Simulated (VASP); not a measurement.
Crystal: SiC.

```
Si C
1.0
     0.00000    2.17805    2.17805
     2.17805    0.00000    2.17805
     2.17805    2.17805    0.00000
Si C
1 1
Direct
  0.25000 0.25000 0.25000
  0.00000 0.00000 0.00000
```

Base run:

- Program: VASP 6.6.1
- Functional: PBE0
- Potentials or basis: VASP PAW PBE potentials, release 64 (Si, C)
- Cutoff: 640 eV
- k mesh: 8 × 8 × 8
- Occupations: gaussian, width 0.01 eV
- Spin: no spin polarisation

Its results: band gap on the k mesh 2.96 eV (least direct gap 6.48 eV); pressure -1.9 GPa.

Question: The run is repeated on the same cell with these changes: functional from PBE0 to HSE06. What comes out?

Answer: Band gap on the k mesh 2.23 eV (least direct gap 5.73 eV); pressure -1.7 GPa.

Caveats: the PAW data sets were made with another functional, which shifts forces and pressure a little.

A k mesh can miss the band edges.

Time and hardware: of two timed runs behind this (inputs of 2 atoms), the shorter took 2.6 min of wall time and the longer 4.4 min, on 8 MPI ranks of AMD EPYC 9R45 (Zen 5) or Intel Xeon Platinum 8488C (Sapphire Rapids). The hosts were shared, so the times are rough.
